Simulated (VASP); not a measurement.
# LiGe16 (a cell with a defect) in VASP: a series of runs

Runs on LiGe16 (a cell with a defect). Level: PBE+D3(BJ). Tasks: single point.

Everything below comes from runs of VASP 6.6.1. Logs are shortened: lines on timing, memory, paths and dates and some standing lists are left out, and cuts for length are marked.

## (1) The cell of the first run

The cell holds a defect, 17 atoms: a = 8.004 Å, b = 8.004 Å, c = 8.004 Å, α = 60.00°, β = 60.00°, γ = 60.00°.

## (2) Single point, PBE+D3(BJ)

The input, INCAR:

```
SYSTEM = LiGe16
PREC     = Accurate       ! precision mode
ENCUT    = 520            ! plane-wave cutoff, eV
EDIFF    = 1E-6           ! SCF threshold, eV
ISMEAR   = -1             ! smearing method
SIGMA    = 0.05           ! smearing width, eV
LREAL    = Auto         
LASPH    = .True.         ! aspherical terms in the spheres
NELM     = 60             ! most SCF steps
ALGO     = Normal         ! electronic algorithm
ISIF     = 2              ! what is computed and relaxed
LWAVE    = .False.        ! write WAVECAR
LCHARG   = .False.        ! write CHGCAR
GGA      = PE             ! functional
IVDW     = 12             ! dispersion correction
NBANDS   = 128            ! bands
```

The input, KPOINTS:

```
regular mesh
0
Gamma
  2 2 2
  0 0 0
```

The input, POSCAR:

```
LiGe16
1.0
    0.0000000000      5.6600000000      5.6600000000
    5.6600000000      0.0000000000      5.6600000000
    5.6600000000      5.6600000000      0.0000000000
Ge Li
16 1
Direct
    0.3459010601     -0.1186749117     -0.0371908127
    0.4442667845      0.2369346290     -0.1730300353
   -0.0699911661      0.0791607774      0.0221113074
    0.3561660777      0.1047349823      0.5714487633
   -0.3996378092      0.7251325088      0.1336307420
    0.1363427562      0.5150176678      0.2291166078
    0.0508215548      0.3857685512      0.7208568905
   -0.3039045936      0.8184982332      0.3686925795
   -0.1732155477     -0.0076501767      0.4641519435
    0.2388074205      0.0424469965      0.2805388693
    0.7206537102      0.3641342756      0.4231448763
    1.2992049470     -0.3200530035      0.7984982332
    0.4760865724      0.2588957597      0.1366166078
    0.8824469965      0.9528003534     -0.1772173145
    0.3268639576      0.5156802120      0.4504151943
    0.6892049470      0.4249293286      0.7659363958
   -0.0175000000      0.5664752650      1.0009098940
```

Potentials or basis: VASP PAW PBE potentials, release 64 (Ge_d, Li_sv).

Started as:

```console
$ cat potpaw_PBE.64/Ge_d/POTCAR potpaw_PBE.64/Li_sv/POTCAR > POTCAR
$ mpirun -np 1 vasp_std > vasp.out
```

OUTCAR:

```text
SYSTEM = LiGe16
   PREC = Accurate
   ENCUT = 520
   EDIFF = 1E-6
   ISMEAR = -1
   LREAL = Auto
   LASPH = .True.
   NELM = 60
   ISIF = 2
   GGA = PE
   IVDW = 12
 IVDW          = 12

 ion  position               nearest neighbor table
   1  0.346  0.881  0.963-   5 2.47   4 2.70  12 2.77   3 2.78   2 2.86
   2  0.444  0.237  0.827-  13 2.71  16 2.76  11 2.86   1 2.86
   3  0.930  0.079  0.022-  14 2.51   7 2.63   1 2.78   8 2.91  16 2.92
   4  0.356  0.105  0.571-   7 2.59   1 2.70  15 2.84  13 2.85   8 2.89
   5  0.600  0.725  0.134-   1 2.47  17 2.51  11 2.72  15 2.81   8 2.85  10 2.91
   6  0.136  0.515  0.229-  17 2.45  13 2.46  12 2.83  15 2.86
   7  0.051  0.386  0.721-  15 2.43   4 2.59  16 2.60   3 2.63
   8  0.696  0.818  0.369-   9 2.63   5 2.85   4 2.89   3 2.91
   9  0.827  0.992  0.464-  11 2.54   8 2.63
  10  0.239  0.042  0.281-  13 2.65   5 2.91
  11  0.721  0.364  0.423-   9 2.54  15 2.68   5 2.72   2 2.86  16 2.89
  12  0.299  0.680  0.798-  17 2.57  16 2.71   1 2.77   6 2.83  14 2.90
  13  0.476  0.259  0.137-   6 2.46  16 2.60  10 2.65   2 2.71   4 2.85
  14  0.882  0.953  0.823-   3 2.51  17 2.55  12 2.90
  15  0.327  0.516  0.450-   7 2.43  11 2.68   5 2.81   4 2.84   6 2.86
  16  0.689  0.425  0.766-  13 2.60   7 2.60  12 2.71   2 2.76  11 2.89   3 2.92
  17  0.983  0.566  0.001-   6 2.45   5 2.51  14 2.55  12 2.57

  LATTYP: Found a face centered cubic cell.
 ALAT       =    11.3200000000

  Lattice vectors:

 A1 = (   0.0000000000,   5.6600000000,   5.6600000000)
 A2 = (   5.6600000000,   0.0000000000,   5.6600000000)
 A3 = (   5.6600000000,   5.6600000000,   0.0000000000)

Analysis of symmetry for initial positions (statically):
=====================================================================
 Subroutine PRICEL returns:
 Original cell was already a primitive cell.

 Routine SETGRP: Setting up the symmetry group for a
 face centered cubic supercell.

 Subroutine GETGRP returns: Found  1 space group operations
 (whereof  1 operations were pure point group operations)
 out of a pool of 48 trial point group operations.

The static configuration has the point symmetry C_1 .

Analysis of symmetry for dynamics (positions and initial velocities):
=====================================================================
 Subroutine PRICEL returns:
 Original cell was already a primitive cell.

 Routine SETGRP: Setting up the symmetry group for a
 face centered cubic supercell.

 Subroutine GETGRP returns: Found  1 space group operations
 (whereof  1 operations were pure point group operations)
[... 121 lines left out ...]
   ISIF   =      2    stress and relaxation
   ISYM   =      2    0-nonsym 1-usesym 2-fastsym
   POTIM  = 0.5000    time-step for ionic-motion
   TEBEG  =    0.0;   TEEND  =   0.0 temperature during run
   PSTRESS=    0.0 pullay stress
   NELECT =     227.0000    total number of electrons
   NUPDOWN=      -1.0000    fix difference up-down
   EMIN   =  10.00;   EMAX   =-10.00  energy-range for DOS
   EFERMI =   0.00;   METHOD = LEGACY
   ISMEAR =    -1;   SIGMA  =   0.05  broadening in eV -4-tet -1-fermi 0-gaus
   EFERMI_NEDOS =   21; number of points for ismear=-14 and -15
   IALGO  =     38    algorithm
   IMIX   =      4    mixing-type and parameters
     AMIX     =   0.40;   BMIX     =  1.00
     AMIX_MAG =   1.60;   BMIX_MAG =  1.00
  volume/ion in A,a.u.               =      21.33       143.96
  Fermi-wavevector in a.u.,A,eV,Ry     =   1.400416  2.646402 26.683264  1.961165
  Thomas-Fermi vector in A             =   2.523379
   LORBIT       =      0    0 simple, 1 ext, 2 COOP (PROOUT), +10 PAW based schemes
   GGA     = PE    functional components
   LHFCALC =     F    Hartree Fock is set to
   AEXX    =    0.0000 exact exchange contribution
   IVDW    =    12    specifies the selected vdW correction
   LEPSILON=     F    determine dielectric tensor
   LRPA    =     F    only Hartree local field effects (RPA)
 non-spin polarized calculation
  energy-cutoff  :      520.00
  volume of cell :      362.64
 maximum number of plane-waves:      9841
 NGX is ok and might be reduce to    60

 number of electron     227.0000010 magnetization

 Free energy of the ion-electron system (eV)
  ---------------------------------------------------
  ext. energy  EPLUGINS =         0.00000000
  ---------------------------------------------------
  free energy    TOTEN  =       -67.67905034 eV

  energy without entropy =      -67.61079957  energy(sigma->0) =      -67.64492496

 E-fermi :   5.0164     XC(G=0): -10.3133

 val. band max:        4.9911101437   @ k =   0.0000   0.0000   0.0000
 cond. band min:       5.0304747628   @ k =   0.5000   0.0000   0.5000
 fundamental gap:      0.0393646191
 Fermi energy:         5.0164368662

 k-point     1 :       0.0000    0.0000    0.0000
  band No.  band energies     occupation
      1     -41.3133      2.00000
      2     -19.8071      2.00000
      3     -19.7924      2.00000
      4     -19.7867      2.00000
      5     -19.7742      2.00000
      6     -19.7594      2.00000
[... 1013 lines left out ...]
    124       7.8495      0.00000
    125       8.1693      0.00000
 [bands above 125 left out]

------------------------ aborting loop because EDIFF is reached ----------------------------------------

 Edisp (eV)   -5.19949

 E8    (eV) :    -2.2988

  FORCE on cell =-STRESS in cart. coord.  units (eV):
  Direction    XX          YY          ZZ          XY          YZ          ZX
  --------------------------------------------------------------------------------------
  -------------------------------------------------------------------------------------
  Total      -4.04616    -0.47113     1.20535    -0.57164     0.45636     0.30237
  in kB     -17.87616    -2.08150     5.32528    -2.52555     2.01621     1.33589
  external pressure =       -4.88 kB  Pullay stress =        0.00 kB

 VOLUME and BASIS-vectors are now :
 -----------------------------------------------------------------------------
  energy-cutoff  :      520.00
  volume of cell :      362.64
      direct lattice vectors                 reciprocal lattice vectors
     0.000000000  5.660000000  5.660000000    -0.088339223  0.088339223  0.088339223
     5.660000000  0.000000000  5.660000000     0.088339223 -0.088339223  0.088339223
     5.660000000  5.660000000  0.000000000     0.088339223  0.088339223 -0.088339223

 POSITION                                       TOTAL-FORCE (eV/Angst)
 -----------------------------------------------------------------------------------
     10.43780      7.40730      6.94610        -0.137598     -0.582071     -0.605049
      6.02170      7.19520      3.85560        -0.256060     -0.167440     -0.582645
      0.57320      5.38900      5.71190         0.213868      0.596819     -0.086468
      3.82720      5.25030      2.60870        -0.559737      0.192696     -0.171521
      4.86060      4.15440      7.50230         0.505222      0.159612      0.359173
      4.21180      2.06850      3.68670         0.909504      0.014079      0.498926
[... 9 lines left out ...]
      6.74030      8.23610      6.30600        -0.505575     -0.603907      0.471906
      3.21140      5.56610      8.76720        -0.747541     -0.061222     -0.580535
 -----------------------------------------------------------------------------------
    total drift:                                0.002705      0.002886     -0.002951

  FREE ENERGIE OF THE ION-ELECTRON SYSTEM (eV)
  ---------------------------------------------------
  free  energy   TOTEN  =       -72.8785386787 eV

  energy  without entropy=      -72.8102879013  energy(sigma->0) =      -72.84441329
```

OSZICAR:

```text
N       E                     dE             d eps       ncg     rms          rms(c)
DAV:   1     0.355510876459E+04    0.35551E+04   -0.94207E+04  2336   0.489E+03
DAV:   2     0.733865024746E+03   -0.28212E+04   -0.27430E+04  2048   0.131E+03
DAV:   3     0.481206363293E+02   -0.68574E+03   -0.66516E+03  2072   0.318E+02
DAV:   4    -0.595094241933E+02   -0.10763E+03   -0.10143E+03  2480   0.120E+02
DAV:   5    -0.676477831096E+02   -0.81384E+01   -0.79266E+01  2392   0.330E+01    0.628E+00
DAV:   6    -0.677386239883E+02   -0.90841E-01   -0.76708E+00  3936   0.164E+01    0.317E+00
DAV:   7    -0.676805675128E+02    0.58056E-01   -0.72262E-01  2352   0.637E+00    0.140E+00
DAV:   8    -0.676742857427E+02    0.62818E-02   -0.17689E-01  2368   0.636E+00    0.417E-01
DAV:   9    -0.676767889083E+02   -0.25032E-02   -0.49550E-02  2808   0.375E+00    0.190E-01
DAV:  10    -0.676784886747E+02   -0.16998E-02   -0.21866E-02  2392   0.163E+00    0.101E-01
DAV:  11    -0.676788693846E+02   -0.38071E-03   -0.50311E-03  2344   0.151E+00    0.365E-02
DAV:  12    -0.676789977563E+02   -0.12837E-03   -0.15791E-03  2752   0.546E-01    0.207E-02
DAV:  13    -0.676790410015E+02   -0.43245E-04   -0.54565E-04  2696   0.177E-01    0.109E-02
DAV:  14    -0.676790475133E+02   -0.65118E-05   -0.78202E-05  2408   0.144E-01    0.440E-03
DAV:  15    -0.676790498051E+02   -0.22918E-05   -0.24398E-05  2272   0.633E-02    0.253E-03
DAV:  16    -0.676790503444E+02   -0.53932E-06   -0.84070E-06  1968   0.351E-02
   1 F= -.72878539E+02 E0= -.72844413E+02  d E =-.682508E-01
```

Run time: 9.6 min. Hardware: 1 thread of Intel Xeon Platinum 8488C (Sapphire Rapids), shared host; peak memory 0.6 GiB.

What came out:

```yaml
Free_energy: -72.8785 eV
Largest_force: 1.037 eV/Å
Band_gap_on_the_k_mesh: zero (an odd number of electrons rules out a gap without spin polarisation)
Dispersion_energy_per_atom: -0.306 eV
```

Forces in eV/Å, atoms in the order of the input:
```
Ge  -0.138 -0.582 -0.605
Ge  -0.256 -0.167 -0.583
Ge   0.214  0.597 -0.086
Ge  -0.560  0.193 -0.172
Ge   0.505  0.160  0.359
Ge   0.910  0.014  0.499
Ge   0.724 -0.153 -0.602
Ge  -0.331 -0.358 -0.303
Ge   0.286  0.536  0.017
Ge  -0.168  0.161 -0.054
Ge   0.152  0.087  0.193
Ge   0.343 -0.002  0.409
Ge  -0.175  0.808  0.205
Ge  -0.044 -0.429 -0.122
Ge  -0.208 -0.198  0.953
Ge  -0.506 -0.604  0.472
Li  -0.748 -0.061 -0.581
```

Levels at points of the mesh, in eV from the Fermi level:
```
           k point  band 111  band 112  band 113  band 114  band 115  band 116
(0.00, 0.00, 0.00)     -0.25     -0.07     -0.03      0.12      0.30      0.57
(0.50, 0.00, 0.00)     -0.96     -0.82     -0.17      0.06      0.21      0.55
(0.00, 0.50, 0.00)     -0.76     -0.54     -0.37      0.08      0.20      0.71
(0.00, 0.00, 0.50)     -0.85     -0.69     -0.30     -0.07      0.44      0.49
(0.50, 0.50, 0.50)     -1.04     -0.65     -0.55      0.23      0.48      0.68
(0.50, 0.50, 0.00)     -0.64     -0.57     -0.30     -0.17      0.10      0.20
(0.00, 0.50, 0.50)     -0.49     -0.44     -0.31     -0.21     -0.07      0.19
(0.50, 0.00, 0.50)     -0.85     -0.31     -0.22      0.01      0.23      0.52
```

Caveat: the k points lie up to 0.48 Å⁻¹ apart, too coarse for converged energies and pressures of a metal; the cutoff is under 1.25 times the usual one of these potentials, so pressure, stress and relaxed cells hold a basis-set (Pulay) error; the atoms stand as in a frame of molecular dynamics; an odd number of electrons without spin polarisation forces a metal; a magnetic or distorted state may lie lower.

## (3) Single point, PBE+D3(BJ)

The input, INCAR:

```
SYSTEM = LiGe16
PREC     = Accurate       ! precision mode
ENCUT    = 520            ! plane-wave cutoff, eV
EDIFF    = 1E-7           ! SCF threshold, eV
ISMEAR   = -1             ! smearing method
SIGMA    = 0.05           ! smearing width, eV
LREAL    = Auto         
LASPH    = .TRUE.         ! aspherical terms in the spheres
NELM     = 80             ! most SCF steps
ALGO     = Normal         ! electronic algorithm
ISIF     = 2              ! what is computed and relaxed
LWAVE    = .FALSE.        ! write WAVECAR
LCHARG   = .FALSE.        ! write CHGCAR
GGA      = PE             ! functional
IVDW     = 12             ! dispersion correction
NBANDS   = 128            ! bands
```

The input, KPOINTS:

```
regular mesh
0
G
  2 2 2
  0 0 0
```

The input, POSCAR:

```
LiGe16
1.0
    0.0000000000      5.6600000000      5.6600000000
    5.6600000000      0.0000000000      5.6600000000
    5.6600000000      5.6600000000      0.0000000000
Ge Li
16 1
Direct
    0.1135159011      0.1022968198      0.0648409894
    0.3557597173      0.3565547703     -0.2935865724
   -0.1142049470     -0.0584452297      0.4351943463
    0.3804681979      0.1157862191      0.5482950530
   -0.1016696113      0.4595848057     -0.0292137809
    0.3315989399      0.6524823322      0.1569522968
   -0.0222703180      0.2417932862      0.7405212014
   -0.1664840989      0.8363250883      0.2030918728
   -0.4156713781     -0.0977561837      0.8209893993
    0.4488604240     -0.2306978799      0.3351148410
    0.6674823322      0.2726590106      0.3910512367
    1.1492579505     -0.1463957597      0.7758657244
    0.5970759717      0.2525353357      0.1163869258
    1.1274911661      1.0433568905     -0.5676325088
    0.1168374558      0.5752650177      0.5453533569
    0.5388162544      0.6058303887      0.7308833922
    0.1197526502      0.5310247350      1.0386395760
```

Potentials or basis: VASP PAW PBE potentials, release 64 (Ge_d, Li_sv).

Started as:

```console
$ cat potpaw_PBE.64/Ge_d/POTCAR potpaw_PBE.64/Li_sv/POTCAR > POTCAR
$ mpirun -np 1 vasp_std > vasp.out
```

It took 11 min on 1 thread of Intel Xeon Platinum 8488C (Sapphire Rapids), shared host; peak memory 0.6 GiB.

Results (log left out):

- Free energy: -72.5568 eV
- Largest force: 3.032 eV/Å
- Band gap on the k mesh: zero (an odd number of electrons rules out a gap without spin polarisation)
- Dispersion energy per atom: -0.308 eV

Forces in eV/Å, atoms in the order of the input:
```
Ge  -1.457  0.732 -0.021
Ge   0.416  2.674  0.747
Ge  -1.553  0.767 -1.873
Ge  -0.343 -0.261 -0.646
Ge   0.849 -1.259 -0.411
Ge  -0.503 -0.395  0.263
Ge   0.489 -0.549 -0.017
Ge   0.056 -0.176  0.134
Ge  -0.081  0.555 -0.390
Ge  -0.750  0.476  0.343
Ge   1.872 -1.583  1.784
Ge   0.425  0.583 -0.559
Ge  -0.028 -0.459  0.087
Ge   0.281 -0.415  1.303
Ge   0.214 -1.899 -0.594
Ge   0.161  0.262  0.076
Li  -0.049  0.947 -0.227
```

Levels at points of the mesh, in eV from the Fermi level:
```tsv
k point	band 112	band 113	band 114	band 115	band 116	band 117
(0.00, 0.00, 0.00)	-0.38	-0.16	-0.04	0.30	0.40	0.59
(0.50, 0.00, 0.00)	-0.63	-0.50	-0.06	0.59	0.94	1.01
(0.00, 0.50, 0.00)	-0.75	-0.61	0.08	0.23	0.39	0.92
(0.00, 0.00, 0.50)	-0.89	-0.35	0.05	0.43	0.55	0.76
(0.50, 0.50, 0.50)	-0.36	-0.12	0.17	0.25	0.43	0.85
(0.50, 0.50, 0.00)	-0.74	-0.26	-0.17	0.36	0.62	0.94
(0.00, 0.50, 0.50)	-0.61	-0.34	-0.01	0.21	0.77	1.02
(0.50, 0.00, 0.50)	-0.60	-0.19	-0.04	0.22	0.58	0.73
```

Caveat: the k points lie up to 0.48 Å⁻¹ apart, too coarse for converged energies and pressures of a metal; the cutoff is under 1.25 times the usual one of these potentials, so pressure, stress and relaxed cells hold a basis-set (Pulay) error; the atoms stand as in a frame of molecular dynamics; an odd number of electrons without spin polarisation forces a metal; a magnetic or distorted state may lie lower.

The gap in the log of VASP goes by the Fermi energy; the results here count the filled bands.